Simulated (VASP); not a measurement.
K:

```
CELL_PARAMETERS angstrom
-2.61250 2.61250 2.61250
2.61250 -2.61250 2.61250
2.61250 2.61250 -2.61250
ATOMIC_POSITIONS crystal
K 0.00000 0.00000 0.00000
```

* Program: VASP 6.6.1
* Task: relaxation of cell and atoms
* Functional: LDA
* Potentials or basis: VASP PAW LDA potentials, release 64 (K_sv)
* Cutoff: 500 eV
* k mesh: 6 × 6 × 6
* Occupations: methfessel-paxton, width 0.05 eV
* Spin: no spin polarisation

At the start: pressure -0.4 GPa; volume 71.32 Å³/atom.

Q: How do energy, volume and symmetry change on relaxing?

A: Over 3 steps the energy falls by 8.7 meV/atom and the volume is 65.05 Å³/atom (-8.8 %); space group Im-3m (No. 229, to 0.1 Å) before and after.

The path:
```
step  energy change (eV)  largest force (eV/Å)  pressure (GPa)  volume (Å³)
   1              0.0000                0.0000           -0.37        71.32
   2             -0.0036                0.0000           -0.30        69.62
   3             -0.0087                0.0000           -0.04        65.05
```

Final structure:
```
K
1.0
    -2.53354    2.53354    2.53354
     2.53354   -2.53354    2.53354
     2.53354    2.53354   -2.53354
K
1
Direct
  0.00000 0.00000 0.00000
```

The LDA cell relaxation behind this took 25 s of wall time on one MPI rank of Intel Xeon 8481C. The command was `mpirun -np 1 vasp_std > vasp.out`. The host was shared, so the time is rough.
